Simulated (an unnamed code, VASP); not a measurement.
## One calculation of Ta2F, two programs

```
Ta F
1.0
     2.85000    0.00000    0.00000
    -1.42500    2.46817    0.00000
     0.00000    0.00000   12.20000
Ta F
4 2
Direct
  0.00000 0.00000 0.29500
  0.00000 0.00000 0.70500
  0.33333 0.66667 0.09800
  0.66667 0.33333 0.90200
  0.66667 0.33333 0.41000
  0.33333 0.66667 0.59000
```

Alike in both runs: task relaxation of cell and atoms; functional PBE; k mesh 6 × 6 × 2; occupations gaussian, width 0.2 eV; no spin polarisation.

|  | VASP | unnamed code |
| --- | --- | --- |
| version | VASP 6.6.1 | unnamed code |
| potentials or method | VASP PAW PBE potentials, release 64 (Ta_sv_GW, F) | scalar-relativistic, plane waves, PAW |
| plane-wave cutoff (eV) | 700 | 420 |
| valence electrons in the cell | 66 | 66 |

|  | VASP | unnamed code | unnamed code less VASP |
| --- | --- | --- | --- |
| gap on the k mesh at the Fermi level, each at its own relaxed structure (eV) | none | none | - |
| relaxed volume (Å³/atom) | 15.99 | 16.47 | +0.477 |
| relaxed length of the cell vector where the two differ most in proportion (Å) | 13.088 | 13.241 | +0.1528 |

A gap of «none» marks a metal or a gap that the smearing closes.

The k mesh is coarse, so the values compare programs but aren't converged. Neither program's run includes spin-orbit coupling.

Cost of the runs:

|  | VASP | unnamed code |
| --- | --- | --- |
| wall time | not given | 10 s |
| run on | 1 core | 1 thread |
| processor | AMD EPYC 7R43 (Zen 3) | Intel Xeon 6975P-C (Granite Rapids) |
| launch command | `mpirun -np 1 vasp_std > vasp.out` | `dft run input.yaml --threads 1 --pin off --max-ram 2560MiB --backend cpu --events-out ev --progress --plain --runs-dir out` |

Each time is that of a single run on a shared host, so it is rough. The unnamed code's time covers its whole relaxation, of 6 steps. The unnamed code was a development build.
